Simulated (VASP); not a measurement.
# TiCo in VASP: a series of runs, part 2 of 2

VASP 6.6.1. The steps go on from the part before.

### 4 Relaxation of cell and atoms, PBEsol, collinear spin, ferromagnetic start, target pressure 25 GPa, at which the enthalpy is minimised

This run uses another cell than the first one, of 11.35 Å³/atom.

INCAR reads:

```
PREC = Accurate ; ENCUT = 600
EDIFF = 1E-6 ; ISMEAR = 0
SIGMA = 0.1 ; LREAL = False
LASPH = True ; NELM = 150
ALGO = Normal ; ISIF = 3
LWAVE = False ; LCHARG = False
ISPIN = 2 ; MAGMOM = 0 0.52
LORBIT = 11 ; LMAXMIX = 4
GGA = PS ; IBRION = 2
NSW = 70 ; EDIFFG = -0.008
PSTRESS = 250.0
```

KPOINTS reads:

```
Automatic mesh
0
Gamma
  14 14 14
```

POSCAR reads:

```
TiCo
1.0
    2.8316324110      0.0000000000      0.0000000000
    0.0000000000      2.8316324110      0.0000000000
    0.0000000000      0.0000000000      2.8316324110
Ti Co
1 1
Direct
    0.0000000000      0.0000000000      0.0000000000
    0.5000000000      0.5000000000      0.5000000000
```

Potentials or basis: VASP PAW PBE potentials, release 64 (Ti_sv, Co).

The run is started by

```console
cat potpaw_PBE.64/Ti_sv/POTCAR potpaw_PBE.64/Co/POTCAR > POTCAR
mpirun -np 1 vasp_std > vasp.out
```

OUTCAR:

```text
PREC = Accurate
   ENCUT = 600
   EDIFF = 1E-6
   ISMEAR = 0
   LREAL = False
   LASPH = True
   NELM = 150
   ISIF = 3
   ISPIN = 2
   LORBIT = 11
   GGA = PS
   IBRION = 2
   NSW = 70
   EDIFFG = -0.008
   PSTRESS = 250.0

 ion  position               nearest neighbor table
   1  0.000  0.000  0.000-   2 2.45   2 2.45   2 2.45   2 2.45   2 2.45   2 2.45   2 2.45   2 2.45

   2  0.500  0.500  0.500-   1 2.45   1 2.45   1 2.45   1 2.45   1 2.45   1 2.45   1 2.45   1 2.45

  LATTYP: Found a simple cubic cell.
 ALAT       =     2.8316324110

  Lattice vectors:

 A1 = (   2.8316324110,   0.0000000000,   0.0000000000)
 A2 = (   0.0000000000,   2.8316324110,   0.0000000000)
 A3 = (   0.0000000000,   0.0000000000,   2.8316324110)

Analysis of symmetry for initial positions (statically):
=====================================================================
 Subroutine PRICEL returns:
 Original cell was already a primitive cell.

 Routine SETGRP: Setting up the symmetry group for a
 simple cubic supercell.

 Subroutine GETGRP returns: Found 48 space group operations
 (whereof 48 operations were pure point group operations)
 out of a pool of 48 trial point group operations.

The static configuration has the point symmetry O_h .

Analysis of symmetry for dynamics (positions and initial velocities):
=====================================================================
 Subroutine PRICEL returns:
 Original cell was already a primitive cell.

 Routine SETGRP: Setting up the symmetry group for a
 simple cubic supercell.

 Subroutine GETGRP returns: Found 48 space group operations
 (whereof 48 operations were pure point group operations)
 out of a pool of 48 trial point group operations.

The dynamic configuration has the point symmetry O_h .

Analysis of structural, dynamic, and magnetic symmetry:
=====================================================================
 Subroutine PRICEL returns:
[... 569 lines left out ...]
      9       9.9047      1.00000
     10      10.0358      1.00000
     11      12.1733      0.00422
     12      12.2919      0.00001
     13      13.2994      0.00000
     14      13.6862      0.00000

 [... further k-points ...]

 spin component 2

 k-point     1 :       0.0000    0.0000    0.0000
  band No.  band energies     occupation
      1     -44.7189      1.00000
      2     -20.8454      1.00000
      3     -20.8454      1.00000
      4     -20.8454      1.00000
      5       3.6610      1.00000
      6       7.3468      1.00000
      7       7.3468      1.00000
      8      10.2585      1.00000
      9      10.2585      1.00000
     10      10.2585      1.00000
     11      12.9594      0.00000
     12      12.9594      0.00000
     13      15.3332      0.00000
     14      15.3332      0.00000
[... 379 lines left out ...]
      3     -21.0065      1.00000
      4     -20.7973      1.00000
      5       6.6841      1.00000
      6       8.1529      1.00000
      7       9.1367      1.00000
      8       9.6333      1.00000
      9      10.0531      1.00000
     10      10.1893      1.00000
     11      12.2955      0.00001
     12      12.4085      0.00000
     13      13.4053      0.00000
     14      13.7340      0.00000

 [... further k-points ...]

------------------------ aborting loop because EDIFF is reached ----------------------------------------

  FORCE on cell =-STRESS in cart. coord.  units (eV):
  Direction    XX          YY          ZZ          XY          YZ          ZX
  --------------------------------------------------------------------------------------
  -------------------------------------------------------------------------------------
  Total        3.5442344      3.5442344      3.5442344     -0.0000000      0.0000000     -0.0000000
  in kB      250.1050112    250.1050112    250.1050112     -0.0000000      0.0000000     -0.0000000
  external PRESSURE =       0.1050112 kB  Pullay stress =     250.0000000 kB

 VOLUME and BASIS-vectors are now :
 -----------------------------------------------------------------------------
  energy-cutoff  :      600.00
  volume of cell :       22.70
      direct lattice vectors                 reciprocal lattice vectors
     2.831632411  0.000000000  0.000000000     0.353153183  0.000000000  0.000000000
     0.000000000  2.831632411  0.000000000     0.000000000  0.353153183  0.000000000
     0.000000000  0.000000000  2.831632411     0.000000000  0.000000000  0.353153183

 POSITION                                       TOTAL-FORCE (eV/Angst)
 -----------------------------------------------------------------------------------
      0.00000      0.00000      0.00000         0.000000      0.000000      0.000000
      1.41582      1.41582      1.41582         0.000000      0.000000      0.000000
 -----------------------------------------------------------------------------------
    total drift:                                0.000000      0.000000     -0.000000

  FREE ENERGIE OF THE ION-ELECTRON SYSTEM (eV)
  ---------------------------------------------------
  free  energy   TOTEN  =       -16.7223710035 eV

  energy  without entropy=      -16.7112047131  energy(sigma->0) =      -16.71678786

  enthalpy is  TOTEN    =       -13.1796247275 eV   P V=        3.5427462760

 reached required accuracy - stopping structural energy minimisation

 total charge

# of ion       s       p       d       tot
------------------------------------------
    1        2.289   6.240   2.025  10.555
    2        0.591   0.552   7.453   8.597
--------------------------------------------------
tot          2.881   6.793   9.479  19.152

 magnetization (x)

# of ion       s       p       d       tot
------------------------------------------
    1       -0.000  -0.003   0.022   0.019
    2        0.011   0.001   0.236   0.247
--------------------------------------------------
tot          0.011  -0.002   0.258   0.266
```

CONTCAR:

```text
TiCo
   1.00000000000000
     2.8316324110000002    0.0000000000000000    0.0000000000000000
     0.0000000000000000    2.8316324110000002    0.0000000000000000
     0.0000000000000000    0.0000000000000000    2.8316324110000002
  Ti              Co
     1     1
Direct
     0.0000000000000000    0.0000000000000000    0.0000000000000000
     0.5000000000000000    0.5000000000000000    0.5000000000000000

  0.00000000E+00  0.00000000E+00  0.00000000E+00
  0.00000000E+00  0.00000000E+00  0.00000000E+00
```

It took 48 s on 1 thread of Intel Xeon 6975P-C (Granite Rapids), shared host; peak memory 0.21 GiB.

Results:

| Quantity | Value |
| --- | --- |
| Free energy | -16.7224 eV |
| Pressure after relaxing | 25.0 GPa |
| Net moment | 0.26 μB per cell |
| Site moments | Ti +0.02; Co +0.25 μB |
| Valence electrons inside the program's atomic spheres | Ti 10.55; Co 8.60 |

Final structure:
```
Ti Co
1.0
     2.83163    0.00000    0.00000
     0.00000    2.83163    0.00000
     0.00000    0.00000    2.83163
Ti Co
1 1
Direct
  0.00000 0.00000 0.00000
  0.50000 0.50000 0.50000
```

Caveat: the relaxation stopped at its first step, so nothing moved; the cell is relaxed towards a set pressure, so the run minimises the enthalpy, not the energy; the PAW data sets were made with another functional, which shifts forces and pressure a little.

### 5 Single point, PBEsol, collinear spin, ferromagnetic start (uniaxial strain along a: -3.0 %, then relaxed in part)

INCAR reads:

```
PREC = Accurate
ENCUT = 520
EDIFF = 1E-7
ISMEAR = 0
SIGMA = 0.1
LREAL = False
LASPH = True
NELM = 150
ALGO = Fast
ISIF = 2
LWAVE = False
LCHARG = True
ISPIN = 2
MAGMOM = 0 0.75
LORBIT = 11
LMAXMIX = 4
GGA = PS
LELF = True
LVHAR = True
NBANDS = 22
```

KPOINTS reads:

```
Automatic mesh
0
Gamma
  18 18 18
```

POSCAR reads:

```
TiCo
1.0
    2.8503448751      0.0000000000      0.0000000000
    0.0000000000      2.9726862389      0.0000000000
    0.0000000000      0.0000000000      2.9726862389
Ti Co
1 1
Direct
    0.0000000000      0.0000000000      0.0000000000
    0.5000000000      0.5000000000      0.5000000000
```

Potentials or basis: VASP PAW PBE potentials, release 64 (Ti_sv, Co).

The run is started by

```console
cat potpaw_PBE.64/Ti_sv/POTCAR potpaw_PBE.64/Co/POTCAR > POTCAR
mpirun -np 1 vasp_std > vasp.out
```

OUTCAR:

```text
PREC = Accurate
   ENCUT = 520
   EDIFF = 1E-7
   ISMEAR = 0
   LREAL = False
   LASPH = True
   NELM = 150
   ISIF = 2
   ISPIN = 2
   LORBIT = 11
   GGA = PS

 ion  position               nearest neighbor table
   1  0.000  0.000  0.000-   2 2.54   2 2.54   2 2.54   2 2.54   2 2.54   2 2.54   2 2.54   2 2.54

   2  0.500  0.500  0.500-   1 2.54   1 2.54   1 2.54   1 2.54   1 2.54   1 2.54   1 2.54   1 2.54

  LATTYP: Found a simple tetragonal cell.
 ALAT       =     2.9726862389
 C/A-ratio  =     0.9588448447

  Lattice vectors:

 A1 = (   0.0000000000,   2.9726862389,   0.0000000000)
 A2 = (   0.0000000000,   0.0000000000,   2.9726862389)
 A3 = (   2.8503448751,   0.0000000000,   0.0000000000)

Analysis of symmetry for initial positions (statically):
=====================================================================
 Subroutine PRICEL returns:
 Original cell was already a primitive cell.

 Routine SETGRP: Setting up the symmetry group for a
 simple tetragonal supercell.

 Subroutine GETGRP returns: Found 16 space group operations
 (whereof 16 operations were pure point group operations)
 out of a pool of 16 trial point group operations.

The static configuration has the point symmetry D_4h.

Analysis of symmetry for dynamics (positions and initial velocities):
=====================================================================
 Subroutine PRICEL returns:
 Original cell was already a primitive cell.

 Routine SETGRP: Setting up the symmetry group for a
 simple tetragonal supercell.

 Subroutine GETGRP returns: Found 16 space group operations
 (whereof 16 operations were pure point group operations)
 out of a pool of 16 trial point group operations.

The dynamic configuration has the point symmetry D_4h.

Analysis of structural, dynamic, and magnetic symmetry:
=====================================================================
 Subroutine PRICEL returns:
[... 152 lines left out ...]
  ---------------------------------------------------
  ext. energy  EPLUGINS =         0.00000000
  ---------------------------------------------------
  free energy    TOTEN  =       -16.89740509 eV

  energy without entropy =      -16.88522982  energy(sigma->0) =      -16.89131746

 E-fermi :  10.4882     XC(G=0): -13.0343

 val. band max:       10.4882126762   @ k =   0.4444   0.3333   0.2222
 cond. band min:      10.4884066480   @ k =   0.1111   0.3889   0.1111
 fundamental gap:      0.0001939718
 Fermi energy:        10.4882208788

 spin component 1

 k-point     1 :       0.0000    0.0000    0.0000
  band No.  band energies     occupation
      1     -46.3619      1.00000
      2     -22.5538      1.00000
      3     -22.5538      1.00000
      4     -22.4884      1.00000
      5       2.5721      1.00000
      6       6.1929      1.00000
[... 589 lines left out ...]
     21      30.3191      0.00000
     22      31.4772      0.00000

 [... further k-points ...]

 spin component 2

 k-point     1 :       0.0000    0.0000    0.0000
  band No.  band energies     occupation
      1     -46.3553      1.00000
      2     -22.5495      1.00000
      3     -22.5495      1.00000
      4     -22.4789      1.00000
      5       2.5908      1.00000
      6       6.5260      1.00000
[... 589 lines left out ...]
     21      30.3012      0.00000
     22      31.4373      0.00000

 [... further k-points ...]

------------------------ aborting loop because EDIFF is reached ----------------------------------------

  FORCE on cell =-STRESS in cart. coord.  units (eV):
  Direction    XX          YY          ZZ          XY          YZ          ZX
  --------------------------------------------------------------------------------------
  -------------------------------------------------------------------------------------
  Total        0.4719497     -0.0875921     -0.0875921      0.0000000      0.0000000      0.0000000
  in kB       30.0200016     -5.5716036     -5.5716036      0.0000000      0.0000000      0.0000000
  external PRESSURE =       6.2922648 kB  Pullay stress =       0.0000000 kB

 VOLUME and BASIS-vectors are now :
 -----------------------------------------------------------------------------
  energy-cutoff  :      520.00
  volume of cell :       25.19
      direct lattice vectors                 reciprocal lattice vectors
     2.850344875  0.000000000  0.000000000     0.350834739  0.000000000  0.000000000
     0.000000000  2.972686239  0.000000000     0.000000000  0.336396081  0.000000000
     0.000000000  0.000000000  2.972686239     0.000000000  0.000000000  0.336396081

 POSITION                                       TOTAL-FORCE (eV/Angst)
 -----------------------------------------------------------------------------------
      0.00000      0.00000      0.00000         0.000000      0.000000      0.000000
      1.42517      1.48634      1.48634         0.000000      0.000000      0.000000
 -----------------------------------------------------------------------------------
    total drift:                                0.000000      0.000000     -0.000000

  FREE ENERGIE OF THE ION-ELECTRON SYSTEM (eV)
  ---------------------------------------------------
  free  energy   TOTEN  =       -16.8974050908 eV

  energy  without entropy=      -16.8852298204  energy(sigma->0) =      -16.89131746

 total charge

# of ion       s       p       d       tot
------------------------------------------
    1        2.262   6.199   1.908  10.370
    2        0.546   0.484   7.363   8.393
--------------------------------------------------
tot          2.808   6.684   9.272  18.763

 magnetization (x)

# of ion       s       p       d       tot
------------------------------------------
    1       -0.001  -0.007   0.005  -0.003
    2        0.019  -0.001   0.524   0.542
--------------------------------------------------
tot          0.017  -0.008   0.529   0.539
```

Wall time 7.9 min (1 thread of Intel Xeon 8259CL, shared host); peak memory 0.55 GiB.

What came out:

```
Free energy                                           : -16.8974 eV
Pressure                                              : 0.6 GPa
Net moment                                            : 0.52 μB per cell
Site moments                                          : Ti -0.00; Co +0.54 μB
Valence electrons inside the program's atomic spheres : Ti 10.37; Co 8.39
```

Levels at points of the mesh, in eV from the Fermi level:
Spin up:
| k point | band 9 | band 10 | band 11 | band 12 | band 13 | band 14 |
| --- | --- | --- | --- | --- | --- | --- |
| (0.00, 0.00, 0.00) | -1.68 | -1.68 | 0.48 | 0.80 | 2.88 | 2.92 |
| (0.50, 0.00, 0.00) | -1.92 | -1.39 | -0.73 | 0.07 | 0.48 | 0.48 |
| (0.00, 0.50, 0.00) | -1.74 | -1.30 | -0.92 | -0.33 | 0.57 | 0.97 |
| (0.50, 0.50, 0.00) | -1.09 | -0.35 | 0.79 | 0.90 | 1.37 | 2.61 |
| (0.00, 0.50, 0.50) | -1.14 | -0.67 | 0.50 | 0.50 | 0.96 | 2.75 |
| (0.50, 0.50, 0.50) | -2.33 | -2.12 | -1.10 | -1.02 | 3.29 | 3.51 |
Spin down:
```tsv
k point	band 7	band 8	band 9	band 10	band 11	band 12	band 13	band 14
(0.00, 0.00, 0.00)	-3.85	-1.55	-1.34	-1.34	0.80	1.12	2.96	2.99
(0.50, 0.00, 0.00)	-2.21	-1.57	-1.57	-0.99	-0.78	0.50	0.50	0.72
(0.00, 0.50, 0.00)	-2.29	-1.52	-1.37	-0.96	-0.91	0.31	0.58	0.99
(0.50, 0.50, 0.00)	-2.57	-2.56	-0.29	0.25	0.79	0.92	1.48	2.75
(0.00, 0.50, 0.50)	-2.26	-2.26	-0.36	-0.08	0.51	0.51	1.09	2.87
(0.50, 0.50, 0.50)	-2.35	-2.31	-2.31	-2.11	-0.31	-0.19	3.27	3.49
```

Caveat: the cell differs from its parent crystal (uniaxial strain along a: -3.0 %, then relaxed in part); the PAW data sets were made with another functional, which shifts forces and pressure a little.

### 6 The runs side by side

```csv
task,cell,k mesh,cutoff (eV),gap on the mesh (eV),pressure (GPa),moment (μB)
single point,"a = 2.682 Å, 2 atoms",16 × 16 × 16,520,none,88.6,0.00
single point,"a = 2.764 Å, 2 atoms",16 × 16 × 16,520,none,48.9,0.00
relaxation of cell and atoms,"relaxed to 25 GPa from a = 2.832 Å, 2 atoms",14 × 14 × 14,600,none,25.0,0.26
single point,"a = 2.850, b = 2.973, c = 2.973 Å, 2 atoms",18 × 18 × 18,520,none,0.6,0.52
```

Alike in all rows: level PBEsol; potentials or basis VASP PAW PBE potentials, release 64 (Ti_sv, Co); spin collinear, ferromagnetic start; smearing gaussian 0.1 eV.

Caveats: the PAW data sets were made with another functional, which shifts forces and pressure a little; the cell stands under pressure (at least some runs); the moments typed at the start vanished in this run (at least some runs); the relaxation stopped at its first step, so nothing moved (at least some runs); the cell is relaxed towards a set pressure, so the run minimises the enthalpy, not the energy (at least some runs).

Absolute energies hang on the potentials; compare differences alone.
